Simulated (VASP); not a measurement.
Sc: single point with LDA

Sc:

```xyz
2
Lattice="3.3090 0.0000 0.0000 -1.6545 2.8657 0.0000 0.0000 0.0000 5.2733" Properties=species:S:1:pos:R:3 pbc="T T T"
Sc   -0.4288    1.6653    1.3183
Sc    1.2560    2.6332    3.9550
```

```yaml
Program: VASP 6.6.1
Task: single point
Functional: LDA
Potentials_or_basis: VASP PAW LDA potentials, release 64 (Sc_sv)
Cutoff: 520 eV
k_mesh: 8 × 8 × 4
Occupations: fermi-dirac, width 0.05 eV
Spin: no spin polarisation
```

| Property | Result |
| --- | --- |
| Pressure | -5.3 GPa |
| Largest force | 0.049 eV/Å |
| Band gap on the k mesh | zero (bands 11 and 12 overlap by 1.32 eV) |

Forces on the atoms (eV/Å):
```
Sc   0.046  0.019  0.000
Sc  -0.046 -0.019  0.000
```

Stress tensor (GPa, compression positive):
```
-4.74 -0.15  0.00
-0.15 -4.61  0.00
 0.00  0.00 -6.62
```

Levels at points of the mesh, in eV from the Fermi level:
```
           k point  band 7  band 8  band 9  band 10  band 11  band 12  band 13  band 14  band 15  band 16
(0.00, 0.00, 0.00)  -27.62  -27.60   -5.06    -1.68     0.51     1.51     1.54     1.64     1.92     1.94
(0.50, 0.00, 0.00)  -27.69  -27.67   -1.60    -1.03    -0.73    -0.26     1.25     1.33     1.73     3.68
(0.00, 0.50, 0.00)  -27.70  -27.67   -1.57    -1.04    -0.68    -0.26     1.15     1.35     1.69     3.67
(0.50, 0.50, 0.00)  -27.70  -27.67   -1.57    -1.04    -0.68    -0.26     1.13     1.35     1.69     3.66
(0.00, 0.00, 0.50)  -27.65  -27.65   -3.58    -3.58     0.85     0.85     1.46     1.46     1.47     1.47
(0.50, 0.00, 0.50)  -27.71  -27.71   -1.46    -1.46     0.01     0.01     1.28     1.28     2.32     2.32
(0.00, 0.50, 0.50)  -27.70  -27.70   -1.47    -1.47     0.05     0.05     1.25     1.25     2.33     2.33
(0.50, 0.50, 0.50)  -27.70  -27.70   -1.48    -1.48     0.05     0.05     1.24     1.24     2.33     2.33
```

Run time: 52 s on 1 thread of Intel Xeon 8481C, with other jobs on the host, peak memory 0.21 GiB.

Caveat: the cell stands under tension.
